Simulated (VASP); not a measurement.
**MgS: relaxation of the atoms with PBEsol**

MgS:

```
CELL_PARAMETERS angstrom
-0.01594 2.58123 2.59652
2.58123 -0.01594 2.59652
2.56530 2.56530 0.00000
ATOMIC_POSITIONS crystal
Mg 0.00000 0.00000 0.00000
S 0.50000 0.50000 0.50000
```

This cell differs from its parent crystal: strained cell.

```json
{"Program": "VASP 6.6.1", "Task": "relaxation of the atoms", "Functional": "PBEsol", "Potentials or basis": "VASP PAW PBE potentials, release 64 (Mg, S)", "Cutoff": "520 eV", "k mesh": "6 × 6 × 6", "Occupations": "gaussian, width 0.02 eV", "Spin": "no spin polarisation", "Dipole correction": "no", "Further INCAR settings": "ALGO = Normal; EDIFF = 1e-07; IBRION = 2; EDIFFG = -0.002; NSW = 60"}
```

```json
{"Pressure after relaxing": "0.3 GPa", "Band gap on the k mesh": "2.68 eV (least direct gap 3.68 eV)"}
```

Stress tensor (GPa, compression positive):
```
 0.50  0.68  0.00
 0.68  0.50  0.00
 0.00  0.00 -0.18
```

Final structure:
```cif
data_structure
_symmetry_space_group_name_H-M 'P 1'
_symmetry_Int_Tables_number 1
_cell_length_a 3.6613
_cell_length_b 3.6613
_cell_length_c 3.6279
_cell_angle_alpha 60.301
_cell_angle_beta 60.301
_cell_angle_gamma 60.211
_cell_volume 34.60
loop_
_atom_site_label
_atom_site_type_symbol
_atom_site_fract_x
_atom_site_fract_y
_atom_site_fract_z
_atom_site_occupancy
Mg1 Mg 0.00000 0.00000 0.00000 1
S1 S 0.50000 0.50000 0.50000 1
```

Levels at points of the mesh, in eV from the valence-band top:
```csv
k point,band 2,band 3,band 4,band 5,band 6,band 7
"(0.00, 0.00, 0.00)",-0.12,-0.03,0.00,3.68,7.71,7.75
"(0.50, 0.00, 0.00)",-5.06,-0.68,-0.61,4.42,6.77,6.92
"(0.50, 0.50, 0.00)",-4.41,-1.86,-1.70,2.70,4.16,11.96
"(0.00, 0.00, 0.50)",-5.02,-0.71,-0.68,4.33,6.74,6.76
"(0.50, 0.00, 0.50)",-4.40,-1.83,-1.78,2.68,4.13,12.00
```

Wall time 26 s on 1 thread of Intel Xeon 8481C, with other jobs on the host, peak memory 0.16 GiB.

Caveat: the cell differs from its parent crystal (strained cell); the PAW data sets were made with another functional, which shifts forces and pressure a little. A k mesh can miss the band edges.
